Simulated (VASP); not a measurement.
HfO2: single point with HSE06

The system is HfO2.

```xyz
6
Lattice="3.5767 0.0000 0.0000 0.0000 3.5767 0.0000 0.0000 0.0000 5.2022" Properties=species:S:1:pos:R:3 pbc="T T T"
Hf    1.7883    1.7883    2.6011
Hf    0.0000    0.0000    0.0000
O     0.0000    1.7883    3.6218
O     1.7883    0.0000    4.1815
O     1.7883    0.0000    1.5804
O     0.0000    1.7883    1.0207
```

```
Program             : VASP 6.6.1
Task                : single point
Functional          : HSE06
Potentials or basis : VASP PAW PBE potentials, release 64 (Hf_pv, O)
Cutoff              : 520 eV
k mesh              : 4 × 4 × 4
Occupations         : gaussian, width 0.01 eV
Spin                : no spin polarisation
```

The pressure is -4.6 GPa, the largest force is 0.054 eV/Å and the band gap on the k mesh is 6.30 eV (least direct gap 6.38 eV).

Forces in eV/Å, atoms in the order of the input:
```
Hf   0.000  0.000  0.000
Hf   0.000  0.000  0.000
O    0.000  0.000 -0.054
O    0.000  0.000  0.054
O    0.000  0.000  0.054
O    0.000  0.000 -0.054
```

Stress tensor (GPa, compression positive):
```
-4.61  0.00  0.00
 0.00 -4.61  0.00
 0.00  0.00 -4.51
```

Levels at points of the mesh, in eV from the valence-band top:
```csv
k point,band 20,band 21,band 22,band 23,band 24,band 25
"(0.00, 0.00, 0.00)",-0.18,-0.08,-0.08,6.30,6.32,7.58
"(0.50, 0.00, 0.00)",-1.55,-0.18,-0.18,6.70,6.70,7.79
"(0.50, 0.50, 0.00)",-0.83,-0.59,-0.59,7.40,7.40,7.81
"(0.00, 0.00, 0.50)",-0.76,0.00,0.00,7.01,7.01,7.33
"(0.50, 0.00, 0.50)",-1.53,-1.05,-1.05,6.86,6.86,7.26
"(0.50, 0.50, 0.50)",-1.55,-0.07,-0.07,7.62,7.62,7.98
```

It took 11 min on 2 MPI ranks on AMD EPYC 9R45 96-Core Processor (Zen 5), on a shared host, peak memory 0.28 GiB a rank.

Caveat: the k points lie up to 0.44 Å⁻¹ apart; the PAW data sets were made with another functional, which shifts forces and pressure a little; spin-orbit coupling is left out, which moves the levels of the heavy elements. A k mesh can miss the band edges.
